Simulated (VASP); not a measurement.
# Si (a cell with a defect) in VASP: notebook

The runs below take Si (a cell with a defect) through single point, with PBE+D3(BJ).

Everything below comes from runs of VASP 6.6.1. Logs are shortened: lines on timing, memory, paths and dates and some standing lists are left out, and cuts for length are marked.

## (1) The cell of the first run

The cell holds a defect, 17 atoms: a = 7.679 Å, b = 7.679 Å, c = 7.679 Å, α = 60.00°, β = 60.00°, γ = 60.00°.

## (2) Single point, PBE+D3(BJ)

INCAR reads:

```
ALGO = Normal ; EDIFF = 1E-6
ENCUT = 400 ; GGA = PE
GGA_COMPAT = False ; ISIF = 2
ISMEAR = -1 ; IVDW = 12
LASPH = True ; LCHARG = False
LREAL = False ; LWAVE = False
NBANDS = 48 ; NELM = 120
PREC = Accurate ; SIGMA = 0.05
```

KPOINTS reads:

```
k-points
0
Gamma
  2 2 2
```

POSCAR reads:

```
Si
1.0
    0.0000000000      5.4300000000      5.4300000000
    5.4300000000      0.0000000000      5.4300000000
    5.4300000000      5.4300000000      0.0000000000
Si
17
Direct
    0.2099263352     -0.1847145488     -0.2421178637
    0.4399907919      0.0657550645      0.0671915285
    0.2437016575     -0.1641068140      0.4031860037
    0.2523112339      0.1500828729      0.4412430939
    0.1837845304      0.4064917127      0.0791804788
    0.2630202578      0.6022283610      0.2120257827
    0.1268047882      0.4024033149      0.5773941068
    0.3368139963      0.4866114180      0.6875874770
    0.8210405157     -0.1146500921     -0.1125874770
    0.8321086556      0.0661786372      0.0681860037
    0.6327348066     -0.0189963168      0.4053314917
    0.8260681400      0.0089594843      0.5412062615
    0.6021178637      0.4083425414      0.0160589319
    0.8176979742      0.5045303867      0.0831123389
    0.7483885820      0.3798987109      0.4648710866
    0.6334346225      0.6019060773      0.6524401473
    0.2212891344      0.9628913444     -0.0354511971
```

Potentials or basis: VASP PAW PBE potentials, release 64 (Si).

Launch:

```
$ cat potpaw_PBE.64/Si/POTCAR > POTCAR
$ mpirun -np 1 vasp_std > vasp.out
```

OUTCAR:

```text
EDIFF = 1E-6
   ENCUT = 400
   GGA = PE
   ISIF = 2
   ISMEAR = -1
   IVDW = 12
   LASPH = True
   LREAL = False
   NELM = 120
   PREC = Accurate
 IVDW          = 12

 ion  position               nearest neighbor table
   1  0.210  0.815  0.758-  17 2.42   8 2.45   9 2.48   3 2.53   4 2.53  16 2.70   5 2.89  10 3.15

   2  0.440  0.066  0.067-   5 2.37   9 2.49   3 2.50  17 2.71   4 2.74  10 3.02   8 3.15
   3  0.244  0.836  0.403-   8 2.50   2 2.50   1 2.53   4 2.61  12 2.63   6 2.75  17 3.07
   4  0.252  0.150  0.441-   7 2.22  11 2.46   1 2.53   3 2.61   5 2.61   2 2.74   6 3.03
   5  0.184  0.406  0.079-   2 2.37   8 2.48  14 2.51   6 2.60   4 2.61   1 2.89  13 3.01
   6  0.263  0.602  0.212-   7 2.38  13 2.39  17 2.42   5 2.60   3 2.75   4 3.03
   7  0.127  0.402  0.577-   4 2.22   6 2.38   8 2.59
   8  0.337  0.487  0.688-   1 2.45   5 2.48   3 2.50   7 2.59  15 2.64  16 2.68   2 3.15
   9  0.821  0.885  0.887-  12 2.32  10 2.45   1 2.48   2 2.49  14 2.54
  10  0.832  0.066  0.068-  11 2.20  13 2.28   9 2.45  17 2.47   2 3.02   1 3.15
  11  0.633  0.981  0.405-  10 2.20  12 2.33   4 2.46  16 2.56  13 3.14
  12  0.826  0.009  0.541-   9 2.32  11 2.33  15 2.41   3 2.63
  13  0.602  0.408  0.016-  10 2.28  16 2.37   6 2.39  14 2.45   5 3.01  11 3.14
  14  0.818  0.505  0.083-  15 2.44  13 2.45   5 2.51   9 2.54
  15  0.748  0.380  0.465-  16 2.33  12 2.41  14 2.44   8 2.64
  16  0.633  0.602  0.652-  15 2.33  13 2.37  11 2.56   8 2.68   1 2.70
  17  0.221  0.963  0.965-   6 2.42   1 2.42  10 2.47   2 2.71   3 3.07

  LATTYP: Found a face centered cubic cell.
 ALAT       =    10.8600000000

  Lattice vectors:

 A1 = (   0.0000000000,   5.4300000000,   5.4300000000)
 A2 = (   5.4300000000,   0.0000000000,   5.4300000000)
 A3 = (   5.4300000000,   5.4300000000,   0.0000000000)

Analysis of symmetry for initial positions (statically):
=====================================================================
 Subroutine PRICEL returns:
 Original cell was already a primitive cell.

 Routine SETGRP: Setting up the symmetry group for a
 face centered cubic supercell.

 Subroutine GETGRP returns: Found  1 space group operations
 (whereof  1 operations were pure point group operations)
 out of a pool of 48 trial point group operations.

The static configuration has the point symmetry C_1 .

Analysis of symmetry for dynamics (positions and initial velocities):
=====================================================================
 Subroutine PRICEL returns:
 Original cell was already a primitive cell.

 Routine SETGRP: Setting up the symmetry group for a
 face centered cubic supercell.

 Subroutine GETGRP returns: Found  1 space group operations
 (whereof  1 operations were pure point group operations)
 out of a pool of 48 trial point group operations.

The dynamic configuration has the point symmetry C_1 .

 Subroutine INISYM returns: Found  1 space group operations
 (whereof  1 operations are pure point group operations),
 and found     1 'primitive' translations

----------------------------------------------------------------------------------------

                                     Primitive cell

  volume of cell :     320.2060

  direct lattice vectors                    reciprocal lattice vectors
     0.000000000  5.430000000  5.430000000    -0.092081031  0.092081031  0.092081031
     5.430000000  0.000000000  5.430000000     0.092081031 -0.092081031  0.092081031
     5.430000000  5.430000000  0.000000000     0.092081031  0.092081031 -0.092081031

  length of vectors
     7.679179644  7.679179644  7.679179644     0.159489025  0.159489025  0.159489025

  position of ions in fractional coordinates (direct lattice)
     0.209926335  0.815285451  0.757882136
     0.439990792  0.065755065  0.067191528
     0.243701657  0.835893186  0.403186004
     0.252311234  0.150082873  0.441243094
     0.183784530  0.406491713  0.079180479
     0.263020258  0.602228361  0.212025783
[... 9 lines left out ...]
     0.633434622  0.601906077  0.652440147
     0.221289134  0.962891344  0.964548803

  ion indices of the primitive-cell ions
   primitive index   ion index
                 1           1
                 2           2
                 3           3
                 4           4
                 5           5
                 6           6
[... 9 lines left out ...]
                16          16
                17          17

----------------------------------------------------------------------------------------

 KPOINTS: k-points

Automatic generation of k-mesh.
 Grid dimensions read from file:
 generate k-points for:    2    2    2

 Generating k-lattice:

  Cartesian coordinates                     Fractional coordinates (reciprocal lattice)
    -0.046040516  0.046040516  0.046040516     0.500000000  0.000000000  0.000000000
     0.046040516 -0.046040516  0.046040516     0.000000000  0.500000000  0.000000000
     0.046040516  0.046040516 -0.046040516     0.000000000  0.000000000  0.500000000

  Length of vectors
     0.079744512  0.079744512  0.079744512

  Shift w.r.t. Gamma in fractional coordinates (k-lattice)
     0.000000000  0.000000000  0.000000000

 Subroutine IBZKPT returns following result:
 ===========================================

 Found      8 irreducible k-points:

 Following reciprocal coordinates:
            Coordinates               Weight
  0.000000  0.000000  0.000000      1.000000
  0.500000  0.000000  0.000000      1.000000
  0.000000  0.500000  0.000000      1.000000
  0.000000  0.000000  0.500000      1.000000
  0.500000  0.500000  0.500000      1.000000
  0.500000  0.500000  0.000000      1.000000
  0.000000  0.500000  0.500000      1.000000
  0.500000  0.000000  0.500000      1.000000
   k-points           NKPTS =      8   k-points in BZ     NKDIM =      8   number of bands    NBANDS=     48
   number of dos      NEDOS =    301   number of ions     NIONS =     17
   total plane-waves  NPLWV = 125000
   dimension x,y,z NGX =    50 NGY =   50 NGZ =   50
   dimension x,y,z NGXF=   100 NGYF=  100 NGZF=  100
   ions per type =              17
   NGX,Y,Z   is equivalent  to a cutoff of  10.82, 10.82, 10.82 a.u.
   NGXF,Y,Z  is equivalent  to a cutoff of  21.65, 21.65, 21.65 a.u.
 SYSTEM =  unknown system
   PREC   = accura    normal or accurate (medium, high low for compatibility)
   ISTART =      0    job   : 0-new  1-cont  2-samecut
   ICHARG =      2    charge: 1-file 2-atom 10-const
   ISPIN  =      1    spin polarized calculation?
   LNONCOLLINEAR =      F non collinear calculations
   LSORBIT =      F    spin-orbit coupling
   LASPH  =      T    aspherical Exc in radial PAW
   ENCUT  =  400.0 eV  29.40 Ry    5.42 a.u.  12.52 12.52 12.52*2*pi/ulx,y,z
   NELM   =    120;   NELMIN=  2; NELMDL= -5     # of ELM steps
   EDIFF  = 0.1E-05   stopping-criterion for ELM
   LREAL  =      F    real-space projection
[... 7 lines left out ...]
   TEBEG  =    0.0;   TEEND  =   0.0 temperature during run
   PSTRESS=    0.0 pullay stress
   NELECT =      68.0000    total number of electrons
   NUPDOWN=      -1.0000    fix difference up-down
   EMIN   =  10.00;   EMAX   =-10.00  energy-range for DOS
   EFERMI =   0.00;   METHOD = LEGACY
   ISMEAR =    -1;   SIGMA  =   0.05  broadening in eV -4-tet -1-fermi 0-gaus
   EFERMI_NEDOS =   21; number of points for ismear=-14 and -15
   IALGO  =     38    algorithm
   IMIX   =      4    mixing-type and parameters
     AMIX     =   0.40;   BMIX     =  1.00
     AMIX_MAG =   1.60;   BMIX_MAG =  1.00
  volume/ion in A,a.u.               =      18.84       127.11
  Fermi-wavevector in a.u.,A,eV,Ry     =   0.976715  1.845724 12.979587  0.953973
  Thomas-Fermi vector in A             =   2.107356
   LORBIT       =      0    0 simple, 1 ext, 2 COOP (PROOUT), +10 PAW based schemes
   GGA     = PE    functional components
   LHFCALC =     F    Hartree Fock is set to
   AEXX    =    0.0000 exact exchange contribution
   IVDW    =    12    specifies the selected vdW correction
   LEPSILON=     F    determine dielectric tensor
   LRPA    =     F    only Hartree local field effects (RPA)
 non-spin polarized calculation
  energy-cutoff  :      400.00
  volume of cell :      320.21
 maximum number of plane-waves:      5817
   NGX = 25   NGY = 25   NGZ = 25

 number of electron      68.0000000 magnetization

 Free energy of the ion-electron system (eV)
  ---------------------------------------------------
  ext. energy  EPLUGINS =         0.00000000
  ---------------------------------------------------
  free energy    TOTEN  =       -84.41419872 eV

  energy without entropy =      -84.36935548  energy(sigma->0) =      -84.39177710

 E-fermi :   6.5767     XC(G=0):  -9.8333

 val. band max:        6.5543874388   @ k =   0.5000   0.5000   0.5000
 cond. band min:       6.6818658485   @ k =   0.5000   0.0000   0.0000
 fundamental gap:      0.1274784097
 Fermi energy:         6.5766745178

 k-point     1 :       0.0000    0.0000    0.0000
  band No.  band energies     occupation
      1      -6.1058      2.00000
      2      -3.6879      2.00000
      3      -3.3807      2.00000
      4      -3.2281      2.00000
      5      -2.8954      2.00000
      6      -2.8530      2.00000
[... 38 lines left out ...]
     45       8.5294      0.00000
     46       8.7239      0.00000

 k-point     2 :       0.5000    0.0000    0.0000
  band No.  band energies     occupation
      1      -5.6260      2.00000
      2      -4.8936      2.00000
      3      -3.7394      2.00000
      4      -3.0711      2.00000
      5      -2.8713      2.00000
      6      -2.7625      2.00000
[... 38 lines left out ...]
     45       9.3217      0.00000
     46       9.5087      0.00000

 k-point     3 :       0.0000    0.5000    0.0000
  band No.  band energies     occupation
      1      -5.3707      2.00000
      2      -5.2525      2.00000
      3      -3.5760      2.00000
      4      -3.1584      2.00000
      5      -2.9275      2.00000
      6      -2.7260      2.00000
[... 38 lines left out ...]
     45       9.4992      0.00000
     46       9.6627      0.00000

 k-point     4 :       0.0000    0.0000    0.5000
  band No.  band energies     occupation
      1      -5.3318      2.00000
      2      -5.2809      2.00000
      3      -3.5167      2.00000
      4      -3.1528      2.00000
      5      -3.0073      2.00000
      6      -2.9506      2.00000
[... 38 lines left out ...]
     45       9.4773      0.00000
     46       9.6888      0.00000

 k-point     5 :       0.5000    0.5000    0.5000
  band No.  band energies     occupation
      1      -5.6678      2.00000
      2      -4.7050      2.00000
      3      -3.4936      2.00000
      4      -3.3838      2.00000
      5      -3.1925      2.00000
      6      -3.0216      2.00000
[... 38 lines left out ...]
     45       9.5961      0.00000
     46       9.7656      0.00000

 k-point     6 :       0.5000    0.5000    0.0000
  band No.  band energies     occupation
      1      -5.3240      2.00000
      2      -4.9297      2.00000
      3      -3.9868      2.00000
      4      -3.7020      2.00000
      5      -3.4693      2.00000
      6      -3.2598      2.00000
[... 38 lines left out ...]
     45      10.1109      0.00000
     46      10.3032      0.00000

 k-point     7 :       0.0000    0.5000    0.5000
  band No.  band energies     occupation
      1      -5.4336      2.00000
      2      -4.5535      2.00000
      3      -4.2763      2.00000
      4      -3.8112      2.00000
      5      -3.4704      2.00000
      6      -3.2138      2.00000
[... 38 lines left out ...]
     45       9.7614      0.00000
     46       9.8526      0.00000

 k-point     8 :       0.5000    0.0000    0.5000
  band No.  band energies     occupation
      1      -5.2352      2.00000
      2      -4.9981      2.00000
      3      -4.1185      2.00000
      4      -3.7721      2.00000
      5      -3.4655      2.00000
      6      -3.0616      2.00000
[... 38 lines left out ...]
     45       9.6919      0.00000
     46      10.0951      0.00000
 [bands above 46 left out]

------------------------ aborting loop because EDIFF is reached ----------------------------------------

 Edisp (eV)   -5.76059

 E8    (eV) :    -2.3731

  FORCE on cell =-STRESS in cart. coord.  units (eV):
  Direction    XX          YY          ZZ          XY          YZ          ZX
  --------------------------------------------------------------------------------------
  -------------------------------------------------------------------------------------
  Total      -4.25784    -8.34075    -7.38562     3.53339    -2.48622    -0.73841
  in kB     -21.30447   -41.73363   -36.95457    17.67960   -12.44003    -3.69471
  external pressure =      -33.33 kB  Pullay stress =        0.00 kB

 VOLUME and BASIS-vectors are now :
 -----------------------------------------------------------------------------
  energy-cutoff  :      400.00
  volume of cell :      320.21
      direct lattice vectors                 reciprocal lattice vectors
     0.000000000  5.430000000  5.430000000    -0.092081031  0.092081031  0.092081031
     5.430000000  0.000000000  5.430000000     0.092081031 -0.092081031  0.092081031
     5.430000000  5.430000000  0.000000000     0.092081031  0.092081031 -0.092081031

 POSITION                                       TOTAL-FORCE (eV/Angst)
 -----------------------------------------------------------------------------------
      8.54230      5.25520      5.56690        -0.480763      0.181502      0.022980
      0.72190      2.75400      2.74620        -0.394987     -0.359522     -1.077099
      6.72820      3.51260      5.86220         0.233832     -1.006095     -0.099076
      3.21090      3.76600      2.18500        -1.666388      0.236022     -0.662698
      2.63720      1.42790      3.20520         0.388877     -0.207158      0.006345
      4.42140      2.57950      4.69830        -0.410713     -0.172643     -0.141948
[... 9 lines left out ...]
      6.81110      6.98230      6.70790         0.094684     -0.218981      0.599330
     10.46600      6.43910      6.43010         0.670612      0.274319      0.172029
 -----------------------------------------------------------------------------------
    total drift:                                0.000168     -0.000134     -0.000083

  FREE ENERGIE OF THE ION-ELECTRON SYSTEM (eV)
  ---------------------------------------------------
  free  energy   TOTEN  =       -90.1747868827 eV

  energy  without entropy=      -90.1299436382  energy(sigma->0) =      -90.15236526
```

Run time: 1.9 min. Hardware: 1 thread of Intel Xeon 8481C, shared host; peak memory 0.34 GiB.

What came out:

* Free energy: -90.1748 eV
* Pressure: -3.3 GPa
* Largest force: 2.311 eV/Å
* Band gap on the k mesh: zero (bands 34 and 35 overlap by 0.02 eV)
* Dispersion energy per atom: -0.339 eV

Forces on the atoms (eV/Å):
```
Si  -0.481  0.182  0.023
Si  -0.395 -0.360 -1.077
Si   0.234 -1.006 -0.099
Si  -1.666  0.236 -0.663
Si   0.389 -0.207  0.006
Si  -0.411 -0.173 -0.142
Si   2.092  0.074  0.241
Si  -0.583 -0.296  0.216
Si   0.075  0.676 -1.087
Si  -1.691  0.076  0.989
Si   0.844  0.730 -2.024
Si   0.053  0.375  1.239
Si   0.589 -0.100  1.061
Si   0.770  0.372  0.724
Si  -0.584 -0.635 -0.179
Si   0.095 -0.219  0.599
Si   0.671  0.274  0.172
```

Stress tensor (GPa, compression positive):
```
-2.13  1.77 -0.37
 1.77 -4.17 -1.24
-0.37 -1.24 -3.70
```

Caveat: the k points lie up to 0.50 Å⁻¹ apart; the atoms stand as in a frame of molecular dynamics.

## (3) Single point, PBE+D3(BJ)

INCAR reads:

```
  PREC = Accurate
  ENCUT = 400
  EDIFF = 1E-6
  ISMEAR = -1
  SIGMA = 0.05
  LREAL = F
  LASPH = T
  NELM = 120
  ALGO = Normal
  ISIF = 2
  LWAVE = F
  LCHARG = T
  GGA = PE
  IVDW = 12
  LELF = T
  LVHAR = T
  NBANDS = 48
  GGA_COMPAT = F
```

KPOINTS reads:

```
Automatic mesh
0
Gamma
  2 2 2
```

POSCAR reads:

```
Si
1.0
    0.0000000000      5.4300000000      5.4300000000
    5.4300000000      0.0000000000      5.4300000000
    5.4300000000      5.4300000000      0.0000000000
Si
17
Direct
    0.1340791897     -0.1054972376     -0.1427348066
    0.2968876611      0.0947513812      0.0295211786
    0.2397974217     -0.0318968692      0.4234990792
    0.3408839779      0.0749907919      0.5876427256
    0.1673204420      0.4599539595     -0.0694751381
    0.2950644567      0.5373664825      0.1063351750
    0.1786003683      0.4527624309      0.4845856354
    0.3310405157      0.5732504604      0.5599539595
    0.6612707182     -0.0732965009     -0.0274217311
    0.7883333333      0.0477808471      0.1182780847
    0.7014088398     -0.1152578269      0.4911141805
    0.8871086556     -0.0235727440      0.5837937385
    0.6863720074      0.3877900552     -0.0571823204
    0.7945580110      0.5465101289      0.0538766114
    0.7131123389      0.3739042357      0.4364825046
    0.8196500921      0.5262062615      0.5587661142
    0.1557826888      0.8380110497      0.1718232044
```

Potentials or basis: VASP PAW PBE potentials, release 64 (Si).

Launch:

```
$ cat potpaw_PBE.64/Si/POTCAR > POTCAR
$ mpirun -np 1 vasp_std > vasp.out
```

It took 2.2 min on 1 thread of Intel Xeon 8481C, shared host; peak memory 0.35 GiB.

Results (log left out):

| Quantity | Value |
| --- | --- |
| Free energy | -91.4860 eV |
| Pressure | 0.8 GPa |
| Largest force | 2.814 eV/Å |
| Band gap on the k mesh | zero (bands 34 and 35 overlap by 0.30 eV) |
| Dispersion energy per atom | -0.333 eV |

Forces in eV/Å, atoms in the order of the input:
```
Si  -0.327 -0.672 -1.847
Si   0.130  1.124  0.117
Si  -1.188 -0.232 -0.465
Si   0.144 -0.320  1.100
Si   0.910 -0.138  0.395
Si  -2.671  0.588 -0.663
Si  -1.572 -0.990 -1.002
Si   0.659  0.954  1.767
Si  -0.909  0.400  0.728
Si  -1.926  0.816 -1.556
Si   0.196 -0.133  0.871
Si   1.769 -0.715 -0.231
Si   1.745 -1.510  1.605
Si   0.575  0.368 -0.079
Si   0.097 -0.041  0.046
Si  -0.192  0.378 -1.008
Si   2.560  0.122  0.222
```

Stress tensor (GPa, compression positive):
```
 0.46 -0.34  1.97
-0.34 -0.04  0.00
 1.97  0.00  2.11
```

Levels at points of the mesh, in eV from the Fermi level:
```csv
k point,band 31,band 32,band 33,band 34,band 35,band 36,band 37,band 38
"(0.00, 0.00, 0.00)",-1.08,-0.72,-0.61,-0.43,-0.11,0.07,0.20,0.43
"(0.50, 0.00, 0.00)",-0.99,-0.93,-0.82,-0.57,0.36,0.75,0.95,1.08
"(0.00, 0.50, 0.00)",-1.18,-1.06,-0.79,-0.50,0.50,0.63,0.78,1.19
"(0.00, 0.00, 0.50)",-1.11,-0.86,-0.58,-0.36,0.26,0.53,0.73,0.81
"(0.50, 0.50, 0.50)",-1.02,-0.93,-0.82,-0.08,0.17,0.50,0.81,0.94
"(0.50, 0.50, 0.00)",-1.44,-1.33,-1.26,0.20,0.71,1.02,1.27,1.54
"(0.00, 0.50, 0.50)",-1.52,-1.11,-0.66,-0.31,0.60,1.00,1.33,1.66
"(0.50, 0.00, 0.50)",-1.43,-1.22,-0.45,-0.39,0.52,1.12,1.37,1.54
```

Caveat: the k points lie up to 0.50 Å⁻¹ apart.

The gap in the log of VASP goes by the Fermi energy; the results here count the filled bands.